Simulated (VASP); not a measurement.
The system is C.

```
CELL_PARAMETERS angstrom
0.00000 1.78350 1.78350
1.78350 0.00000 1.78350
1.78350 1.78350 0.00000
ATOMIC_POSITIONS crystal
C 0.00000 0.00000 0.00000
C 0.25000 0.25000 0.25000
```

* Program: VASP 6.6.1
* Task: relaxation of cell and atoms
* Functional: LDA
* Potentials or basis: VASP PAW LDA potentials, release 64 (C)
* Cutoff: 600 eV
* k mesh: 10 × 10 × 10
* Occupations: gaussian, width 0.01 eV
* Spin: no spin polarisation

At the start: pressure -12.5 GPa; volume 5.67 Å³/atom.

**Question.** How do energy, volume and symmetry change on relaxing?

**Answer.** Over 6 steps the energy falls by 6.3 meV/atom and the volume is 5.52 Å³/atom (-2.8 %); space group Fd-3m (No. 227, to 0.1 Å) before and after.

The path:
```tsv
step	energy change (eV)	largest force (eV/Å)	pressure (GPa)	volume (Å³)
1	0.0000	0.0000	-12.46	11.35
2	0.0091	0.0000	18.10	10.64
3	-0.0125	0.0000	-0.11	11.03
4	-0.0125	0.0000	0.15	11.03
5	-0.0125	0.0000	-0.16	11.03
6	-0.0125	0.0000	0.00	11.03
```

Final structure:
```yaml
crystal:
  lattice:
    - [0.00000, 1.76682, 1.76682]
    - [1.76682, 0.00000, 1.76682]
    - [1.76682, 1.76682, 0.00000]
  atoms:
    - { symbol: C, position: [0.00000, 0.00000, 0.00000] }
    - { symbol: C, position: [0.25000, 0.25000, 0.25000] }
```

The LDA cell relaxation behind this (2 atoms in its input) took 20 s of wall time on one MPI rank of AMD EPYC (Zen 3). Launch command: `mpirun -np 1 vasp_std > vasp.out`. The host was shared with other jobs.
